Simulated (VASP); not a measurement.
A run of VASP 6.6.1 is set up as follows.

File INCAR:

```
  ALGO = Normal
  EDIFF = 1E-7
  EDIFFG = -0.08
  ENCUT = 600
  GGA = PE
  GGA_COMPAT = False
  IBRION = 2
  ISIF = 3
  ISMEAR = 0
  LASPH = True
  LCHARG = False
  LREAL = False
  LWAVE = False
  NELM = 120
  NELMIN = 4
  NSW = 36
  PREC = Accurate
  SIGMA = 0.2
```

The input KPOINTS:

```
k-points
0
Gamma
  3 3 5
```

File POSCAR:

```
SnC2
1.0
    5.5102897300      0.0000000000      0.0000000000
    0.0000000000      5.5102897300      0.0000000000
    0.0000000000      0.0000000000      3.3809190600
Sn C
2 4
Direct
    0.0000000000      0.0000000000      0.0000000000
    0.5000000000      0.5000000000      0.5000000000
    0.2960000000      0.2960000000      0.0000000000
    0.2040000000      0.7960000000      0.5000000000
    0.7040000000      0.7040000000      0.0000000000
    0.7960000000      0.2040000000      0.5000000000
```

Potentials or basis: VASP PAW PBE potentials, release 64 (Sn_d, C).

Launch:

```bash
$ cat potpaw_PBE.64/Sn_d/POTCAR potpaw_PBE.64/C/POTCAR > POTCAR
$ mpirun -np 1 vasp_std > vasp.out
```

(1) What does it give for the space group after relaxing (to 0.1 Å)?

(2) Predict the relaxed volume.

(3) Estimate the relaxed cell.

Results:

(1) P4_2/mnm (No. 136).

(2) 15.59 Å³/atom.

(3) a = 5.128 Å, b = 5.128 Å, c = 3.557 Å, α = 90.00°, β = 90.00°, γ = 90.00°.

Caveat: the k points lie up to 0.41 Å⁻¹ apart in the final cell, too coarse for converged energies and pressures of a metal; the highest band is partly filled, so the run has too few bands.

Cost: the PBE cell relaxation behind this (6 atoms in its input) took 93 s on one MPI rank of Intel Xeon 6975P-C (Granite Rapids). The host was shared, so the time is rough.
